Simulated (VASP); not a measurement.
# B (Pmmn) in VASP: further runs

B is run at these levels: PBE, PBEsol-based screened hybrid with 25 % exact exchange; tasks: single point.

All numbers are computed with VASP 6.6.1; they aren't measurements. Logs are shortened: lines on timing, memory, paths and dates and some standing lists are left out, and cuts for length are marked.

### 1 The cell of the first run

It takes space group Pmmn (No. 59, orthorhombic). The conventional cell has a = 1.646 Å, b = 2.904 Å, c = 3.966 Å, α = 90.00°, β = 90.00°, γ = 90.00°. Within 2.2 Å of B (site symmetry mm2) lie 6 B at 1.65 to 1.88 Å.

### 2 Single point, PBE

Input file INCAR:

```
SYSTEM = B
  PREC = Accurate
  ENCUT = 500
  EDIFF = 1E-6
  ISMEAR = -1
  SIGMA = 0.05
  LREAL = .FALSE.
  LASPH = .TRUE.
  NELM = 120
  ALGO = Normal
  ISIF = 2
  LWAVE = .FALSE.
  LCHARG = .FALSE.
  GGA = PE
  NBANDS = 10
  GGA_COMPAT = .FALSE.
```

Input file KPOINTS:

```
Automatic mesh
0
G
  16 9 7
  0 0 0
```

Input file POSCAR:

```
B
1.0
    1.6459382411      0.0000000000      0.0000000000
    0.0000000000      2.9038668253      0.0000000000
    0.0000000000      0.0000000000      3.9659111703
B
2
Direct
    0.0000000000      0.5000000000      0.6092600000
    0.5000000000      0.0000000000      0.3907400000
```

Potentials or basis: VASP PAW PBE potentials, release 64 (B).

On the command line:

```sh
$ cat potpaw_PBE.64/B/POTCAR > POTCAR
$ mpirun -np 1 vasp_std > vasp.out
```

OUTCAR:

```text
SYSTEM = B
   PREC = Accurate
   ENCUT = 500
   EDIFF = 1E-6
   ISMEAR = -1
   LREAL = .FALSE.
   LASPH = .TRUE.
   NELM = 120
   ISIF = 2
   GGA = PE

 ion  position               nearest neighbor table
   1  0.000  0.500  0.609-   2 1.88   2 1.88   2 1.88   2 1.88
   2  0.500  0.000  0.391-   1 1.88   1 1.88   1 1.88   1 1.88

  LATTYP: Found a simple orthorhombic cell.
 ALAT       =     1.6459382411
 B/A-ratio  =     1.7642623233
 C/A-ratio  =     2.4095139607

  Lattice vectors:

 A1 = (   1.6459382411,   0.0000000000,   0.0000000000)
 A2 = (   0.0000000000,   2.9038668253,   0.0000000000)
 A3 = (   0.0000000000,   0.0000000000,   3.9659111703)

Analysis of symmetry for initial positions (statically):
=====================================================================
 Subroutine PRICEL returns:
 Original cell was already a primitive cell.

 Routine SETGRP: Setting up the symmetry group for a
 simple orthorhombic supercell.

 Subroutine GETGRP returns: Found  8 space group operations
 (whereof  4 operations were pure point group operations)
 out of a pool of  8 trial point group operations.

The static configuration has the point symmetry C_2v.
 The point group associated with its full space group is D_2h.

Analysis of symmetry for dynamics (positions and initial velocities):
=====================================================================
 Subroutine PRICEL returns:
 Original cell was already a primitive cell.

 Routine SETGRP: Setting up the symmetry group for a
 simple orthorhombic supercell.

 Subroutine GETGRP returns: Found  8 space group operations
 (whereof  4 operations were pure point group operations)
 out of a pool of  8 trial point group operations.

The dynamic configuration has the point symmetry C_2v.
 The point group associated with its full space group is D_2h.

 Subroutine INISYM returns: Found  8 space group operations
 (whereof  4 operations are pure point group operations),
 and found     1 'primitive' translations

----------------------------------------------------------------------------------------

                                     Primitive cell

  volume of cell :      18.9554

  direct lattice vectors                    reciprocal lattice vectors
     1.645938241  0.000000000  0.000000000     0.607556210  0.000000000  0.000000000
     0.000000000  2.903866825  0.000000000     0.000000000  0.344368409  0.000000000
     0.000000000  0.000000000  3.965911170     0.000000000  0.000000000  0.252148865

  length of vectors
     1.645938241  2.903866825  3.965911170     0.607556210  0.344368409  0.252148865

  position of ions in fractional coordinates (direct lattice)
     0.000000000  0.500000000  0.609260000
     0.500000000  0.000000000  0.390740000

  ion indices of the primitive-cell ions
   primitive index   ion index
                 1           1
                 2           2

----------------------------------------------------------------------------------------

 KPOINTS: Automatic mesh

Automatic generation of k-mesh.
 Grid dimensions read from file:
 generate k-points for:   16    9    7

 Generating k-lattice:

  Cartesian coordinates                     Fractional coordinates (reciprocal lattice)
     0.037972263  0.000000000  0.000000000     0.062500000  0.000000000  0.000000000
     0.000000000  0.038263157  0.000000000     0.000000000  0.111111111  0.000000000
     0.000000000  0.000000000  0.036021266     0.000000000  0.000000000  0.142857143

  Length of vectors
     0.037972263  0.038263157  0.036021266

  Shift w.r.t. Gamma in fractional coordinates (k-lattice)
     0.000000000  0.000000000  0.000000000

 Subroutine IBZKPT returns following result:
 ===========================================

 Found    180 irreducible k-points:

 Following reciprocal coordinates:
            Coordinates               Weight
  0.000000  0.000000  0.000000      1.000000
  0.062500  0.000000  0.000000      2.000000
  0.125000  0.000000  0.000000      2.000000
  0.187500  0.000000  0.000000      2.000000
  0.250000  0.000000  0.000000      2.000000
  0.312500  0.000000  0.000000      2.000000
[... 16 lines left out ...]
  0.250000  0.222222  0.000000      4.000000
  0.312500  0.222222  0.000000      4.000000
 [... further k-points ...]
   k-points           NKPTS =    180   k-points in BZ     NKDIM =    180   number of bands    NBANDS=     10
   number of dos      NEDOS =    301   number of ions     NIONS =      2
   total plane-waves  NPLWV =   8640
   dimension x,y,z NGX =    12 NGY =   24 NGZ =   30
   dimension x,y,z NGXF=    24 NGYF=   48 NGZF=   60
   ions per type =               2
   NGX,Y,Z   is equivalent  to a cutoff of  12.12, 13.74, 12.58 a.u.
   NGXF,Y,Z  is equivalent  to a cutoff of  24.24, 27.48, 25.15 a.u.
 SYSTEM =  B
   PREC   = accura    normal or accurate (medium, high low for compatibility)
   ISTART =      0    job   : 0-new  1-cont  2-samecut
   ICHARG =      2    charge: 1-file 2-atom 10-const
   ISPIN  =      1    spin polarized calculation?
   LNONCOLLINEAR =      F non collinear calculations
   LSORBIT =      F    spin-orbit coupling
   LASPH  =      T    aspherical Exc in radial PAW
   ENCUT  =  500.0 eV  36.75 Ry    6.06 a.u.   3.00  5.29  7.23*2*pi/ulx,y,z
   NELM   =    120;   NELMIN=  2; NELMDL= -5     # of ELM steps
   EDIFF  = 0.1E-05   stopping-criterion for ELM
   LREAL  =      F    real-space projection
   EDIFFG = 0.1E-04   stopping-criterion for IOM
   NSW    =      0    number of steps for IOM
   IBRION =     -1    ionic relax: 0-MD 1-quasi-New 2-CG
   NFREE  =      0    steps in history (QN), initial steepest desc. (CG)
   ISIF   =      2    stress and relaxation
   ISYM   =      2    0-nonsym 1-usesym 2-fastsym
   POTIM  = 0.5000    time-step for ionic-motion
   TEBEG  =    0.0;   TEEND  =   0.0 temperature during run
   PSTRESS=    0.0 pullay stress
   NELECT =       6.0000    total number of electrons
   NUPDOWN=      -1.0000    fix difference up-down
   EMIN   =  10.00;   EMAX   =-10.00  energy-range for DOS
   EFERMI =   0.00;   METHOD = LEGACY
   ISMEAR =    -1;   SIGMA  =   0.05  broadening in eV -4-tet -1-fermi 0-gaus
   EFERMI_NEDOS =   21; number of points for ismear=-14 and -15
   IALGO  =     38    algorithm
   IMIX   =      4    mixing-type and parameters
     AMIX     =   0.40;   BMIX     =  1.00
     AMIX_MAG =   1.60;   BMIX_MAG =  1.00
  volume/ion in A,a.u.               =       9.48        63.96
  Fermi-wavevector in a.u.,A,eV,Ry     =   1.115700  2.108368 16.936354  1.244787
  Thomas-Fermi vector in A             =   2.252307
   LORBIT       =      0    0 simple, 1 ext, 2 COOP (PROOUT), +10 PAW based schemes
   GGA     = PE    functional components
   LHFCALC =     F    Hartree Fock is set to
   AEXX    =    0.0000 exact exchange contribution
   IVDW    =     0    specifies the selected vdW correction
   LEPSILON=     F    determine dielectric tensor
   LRPA    =     F    only Hartree local field effects (RPA)
 non-spin polarized calculation
  energy-cutoff  :      500.00
  volume of cell :       18.96
 maximum number of plane-waves:       500
   NGX =  7   NGY = 11   NGZ = 15

 number of electron       6.0000000 magnetization

 Free energy of the ion-electron system (eV)
  ---------------------------------------------------
  ext. energy  EPLUGINS =         0.00000000
  ---------------------------------------------------
  free energy    TOTEN  =       -12.44112946 eV

  energy without entropy =      -12.43807454  energy(sigma->0) =      -12.43960200

 E-fermi :   4.0871     XC(G=0): -10.1571

 val. band max:        4.0520084663   @ k =   0.3125   0.0000   0.4286
 cond. band min:       4.1336472308   @ k =   0.0000   0.0000   0.2857
 fundamental gap:      0.0816387645
 Fermi energy:         4.0870645292

 k-point     1 :       0.0000    0.0000    0.0000
  band No.  band energies     occupation
      1     -11.7361      2.00000
      2      -1.6779      2.00000
      3      -1.0920      2.00000
      4       1.8239      2.00000
      5       6.8190      0.00000
      6      12.1238      0.00000
      7      15.1911      0.00000
      8      20.0010      0.00000
      9      22.1258      0.00000
     10      25.4139      0.00000

 k-point     2 :       0.0625    0.0000    0.0000
  band No.  band energies     occupation
      1     -11.5813      2.00000
      2      -1.5220      2.00000
      3      -0.8868      2.00000
      4       2.0305      2.00000
      5       6.8668      0.00000
      6      12.3024      0.00000
      7      15.2863      0.00000
      8      20.0940      0.00000
      9      22.3417      0.00000
     10      24.1138      0.00000

 k-point     3 :       0.1250    0.0000    0.0000
  band No.  band energies     occupation
      1     -11.1189      2.00000
      2      -1.0707      2.00000
      3      -0.2722      2.00000
      4       2.6489      2.00000
      5       6.9906      0.00000
      6      12.8269      0.00000
      7      15.5440      0.00000
      8      19.9557      0.00000
      9      22.0380      0.00000
     10      22.9893      0.00000

 k-point     4 :       0.1875    0.0000    0.0000
  band No.  band energies     occupation
      1     -10.3551      2.00000
      2      -0.3855      2.00000
      3       0.7480      2.00000
      4       3.6731      1.99949
      5       7.1293      0.00000
      6      13.6544      0.00000
      7      15.8615      0.00000
      8      18.0064      0.00000
      9      21.9836      0.00000
     10      24.3511      0.00000
[... 222 lines left out ...]
 k-point    22 :       0.1875    0.2222    0.0000
  band No.  band energies     occupation
      1      -9.6922      2.00000
      2      -2.4897      2.00000
      3       0.4228      2.00000
      4       3.8875      1.96369
      5      10.6724      0.00000
      6      11.1859      0.00000
      7      16.1137      0.00000
      8      19.0004      0.00000
      9      19.2080      0.00000
     10      23.6686      0.00000

 k-point    23 :       0.2500    0.2222    0.0000
  band No.  band energies     occupation
      1      -8.6440      2.00000
      2      -1.5577      2.00000
      3       1.5785      2.00000
      4       5.2951      0.00000
      5      10.9149      0.00000
      6      11.5818      0.00000
      7      16.4778      0.00000
      8      18.1754      0.00000
      9      18.2793      0.00000
     10      22.2338      0.00000

 k-point    24 :       0.3125    0.2222    0.0000
  band No.  band energies     occupation
      1      -7.3353      2.00000
      2      -0.7213      2.00000
      3       3.0780      2.00000
      4       7.0645      0.00000
      5      10.0835      0.00000
      6      12.4496      0.00000
      7      15.8736      0.00000
      8      16.5734      0.00000
      9      19.6483      0.00000
     10      21.2663      0.00000

 [... further k-points ...]

------------------------ aborting loop because EDIFF is reached ----------------------------------------

  FORCE on cell =-STRESS in cart. coord.  units (eV):
  Direction    XX          YY          ZZ          XY          YZ          ZX
  --------------------------------------------------------------------------------------
  -------------------------------------------------------------------------------------
  Total       -1.6234586     -0.4470215     -0.1908624      0.0000000      0.0000000      0.0000000
  in kB     -137.2203729    -37.7838118    -16.1323504      0.0000000      0.0000000      0.0000000
  external PRESSURE =     -63.7121783 kB  Pullay stress =       0.0000000 kB

 VOLUME and BASIS-vectors are now :
 -----------------------------------------------------------------------------
  energy-cutoff  :      500.00
  volume of cell :       18.96
      direct lattice vectors                 reciprocal lattice vectors
     1.645938241  0.000000000  0.000000000     0.607556210  0.000000000  0.000000000
     0.000000000  2.903866825  0.000000000     0.000000000  0.344368409  0.000000000
     0.000000000  0.000000000  3.965911170     0.000000000  0.000000000  0.252148865

 POSITION                                       TOTAL-FORCE (eV/Angst)
 -----------------------------------------------------------------------------------
      0.00000      1.45193      2.41627         0.000000      0.000000     -0.133352
      0.82297      0.00000      1.54964         0.000000      0.000000      0.133352
 -----------------------------------------------------------------------------------
    total drift:                               -0.000000      0.000000      0.000000

  FREE ENERGIE OF THE ION-ELECTRON SYSTEM (eV)
  ---------------------------------------------------
  free  energy   TOTEN  =       -12.4411294561 eV

  energy  without entropy=      -12.4380745420  energy(sigma->0) =      -12.43960200
```

It took 14 s on 1 thread of Intel Xeon (Emerald Rapids), shared host; peak memory 0.14 GiB.

What came out:

* Free energy: -12.4411 eV
* Pressure: -6.4 GPa
* Largest force: 0.133 eV/Å
* Band gap on the k mesh: zero (bands 3 and 4 overlap by 9.91 eV)

Forces in eV/Å, atoms in the order of the input:
```
B    0.000  0.000 -0.133
B    0.000  0.000  0.133
```

Stress tensor (GPa, compression positive):
```
-13.72   0.00   0.00
  0.00  -3.78   0.00
  0.00   0.00  -1.61
```

Caveat: the stress differs along the axes, from -14 to -2 GPa; this functional lacks dispersion, which binds layers or chains, so the pressure and a relaxed spacing across them are unreliable.

### 3 Single point, PBE

This run uses another cell than the first one, of 8.93 Å³/atom.

Input file INCAR:

```
SYSTEM = B
PREC = Accurate
ENCUT = 500
EDIFF = 1E-6
ISMEAR = -1
SIGMA = 0.05
LREAL = .FALSE.
LASPH = .TRUE.
NELM = 120
ALGO = Normal
ISIF = 2
LWAVE = .FALSE.
LCHARG = .FALSE.
GGA = PE
NBANDS = 10
GGA_COMPAT = .FALSE.
```

KPOINTS is that of step 2.

Input file POSCAR:

```
B
1.0
    1.6136565842      0.0000000000      0.0000000000
    0.0000000000      2.8469135144      0.0000000000
    0.0000000000      0.0000000000      3.8881280675
B
2
Direct
    0.0000000000      0.5000000000      0.6092600000
    0.5000000000      0.0000000000      0.3907400000
```

Potentials or basis: VASP PAW PBE potentials, release 64 (B).

On the command line:

```sh
$ cat potpaw_PBE.64/B/POTCAR > POTCAR
$ mpirun -np 1 vasp_std > vasp.out
```

Wall time 20 s (1 thread of Intel Xeon (Emerald Rapids), shared host); peak memory 0.13 GiB.

Results (log left out):

| Property | Result |
| --- | --- |
| Free energy | -12.4507 eV |
| Pressure | 3.9 GPa |
| Largest force | 0.084 eV/Å |
| Band gap on the k mesh | zero (bands 3 and 4 overlap by 10.48 eV) |

Forces on the atoms (eV/Å):
```
B    0.000  0.000  0.084
B    0.000  0.000 -0.084
```

Stress tensor (GPa, compression positive):
```
6.31 0.00 0.00
0.00 4.88 0.00
0.00 0.00 0.38
```

Levels at points of the mesh, in eV from the Fermi level:
```csv
k point,band 1,band 2,band 3,band 4,band 5,band 6
"(0.00, 0.00, 0.00)",-16.26,-5.92,-5.38,-2.46,3.08,8.40
"(0.50, 0.00, 0.00)",-7.08,-7.08,6.67,6.67,7.56,7.56
```

Caveat: the stress differs along the axes, from 0 to 6 GPa; this functional lacks dispersion, which binds layers or chains, so the pressure and a relaxed spacing across them are unreliable.

### 4 Single point, PBEsol-based screened hybrid with 25 % exact exchange

This run uses another cell than the first one, of 9.11 Å³/atom.

Input file POSCAR:

```
B
1.0
    1.6245600000      0.0000000000      0.0000000000
    0.0000000000      2.8661500000      0.0000000000
    0.0000000000      0.0000000000      3.9144000000
B
2
Direct
    0.0000000000      0.5000000000      0.6092600000
    0.5000000000      0.0000000000      0.3907400000
```

Input file INCAR.step1:

```
ALGO = Normal ; EDIFF = 1E-5
ENCUT = 420 ; GGA = PE
GGA_COMPAT = False ; ISIF = 2
ISMEAR = -1 ; LASPH = True
LCHARG = False ; LREAL = False
LWAVE = True ; NBANDS = 10
NELM = 120 ; PREC = Accurate
SIGMA = 0.05
```

Input file INCAR.step2:

```
AEXX = 0.25 ; ALGO = Normal
EDIFF = 1E-6 ; ENCUT = 420
GGA = PS ; GGA_COMPAT = False
HFSCREEN = 0.207 ; ISIF = 2
ISMEAR = -1 ; ISTART = 1
LASPH = True ; LCHARG = False
LHFCALC = True ; LREAL = False
LWAVE = False ; NBANDS = 10
NELM = 120 ; PREC = Accurate
PRECFOCK = Normal ; SIGMA = 0.05
```

Input file KPOINTS:

```
k-points
0
Gamma
  8 5 4
```

On the command line:

```sh
$ cat potpaw_PBE.64/B/POTCAR > POTCAR
$ cp INCAR.step1 INCAR
$ mpirun -np 1 vasp_std > vasp.out
$ cp INCAR.step2 INCAR
$ mpirun -np 1 vasp_std > vasp.out
```

Run time: 4.5 min. Hardware: 1 thread of Intel Xeon 8481C, shared host; peak memory 0.21 GiB.

It converged, with:

| Item | Value |
| --- | --- |
| Free energy | -14.0590 eV |
| Pressure | -2.9 GPa |
| Largest force | 0.270 eV/Å |
| Band gap on the k mesh | zero (bands 3 and 4 overlap by 11.11 eV) |

Forces on the atoms (eV/Å):
```
B    0.000  0.000  0.270
B    0.000  0.000 -0.270
```

Stress tensor (GPa, compression positive):
```
-10.24   0.00   0.00
  0.00  -0.13   0.00
  0.00   0.00   1.73
```

Levels at points of the mesh, in eV from the Fermi level:
```csv
k point,band 1,band 2,band 3,band 4,band 5,band 6,band 7
"(0.00, 0.00, 0.00)",-18.60,-7.26,-6.54,-3.28,3.06,8.84,11.83
"(0.50, 0.00, 0.00)",-8.44,-8.44,7.07,7.07,8.00,8.00,11.52
"(0.00, 0.00, 0.50)",-18.32,-9.79,-6.44,1.21,3.27,7.60,10.34
"(0.50, 0.00, 0.50)",-8.35,-8.35,5.82,5.82,8.06,8.06,11.71
```

Caveat: the k points lie up to 0.48 Å⁻¹ apart, too coarse for converged energies and pressures of a metal; the PAW data sets were made with another functional, which shifts forces and pressure a little.

### 5 Overview

```csv
level,cell,k mesh,cutoff (eV),grid for exact exchange (PRECFOCK),share of exact exchange,screening parameter,gap on the mesh (eV),pressure (GPa),largest force (eV/Å)
PBE,"a = 1.646, b = 2.904, c = 3.966 Å, 2 atoms",16 × 9 × 7,500,-,-,-,none,-6.4,0.13
PBE,"a = 1.614, b = 2.847, c = 3.888 Å, 2 atoms",16 × 9 × 7,500,-,-,-,none,3.9,0.08
PBEsol-based screened hybrid with 25 % exact exchange,"a = 1.625, b = 2.866, c = 3.914 Å, 2 atoms",8 × 5 × 4,420,Normal,0.25,0.207 1/Å,none,-2.9,0.27
```

Alike in all rows: task single point; potentials or basis VASP PAW PBE potentials, release 64 (B); no spin polarisation; smearing fermi-dirac 0.05 eV.

Caveats: some runs use coarse meshes; this functional lacks dispersion, which binds layers or chains, so the pressure and a relaxed spacing across them are unreliable (at least some runs); the stress differs along the axes, from -14 to -2 GPa (at least some runs); the stress differs along the axes, from 0 to 6 GPa (at least some runs); the PAW data sets were made with another functional, which shifts forces and pressure a little (at least some runs).

Absolute energies hang on the potentials; compare differences alone.

The gap in the log of VASP goes by the Fermi energy; the results here count the filled bands.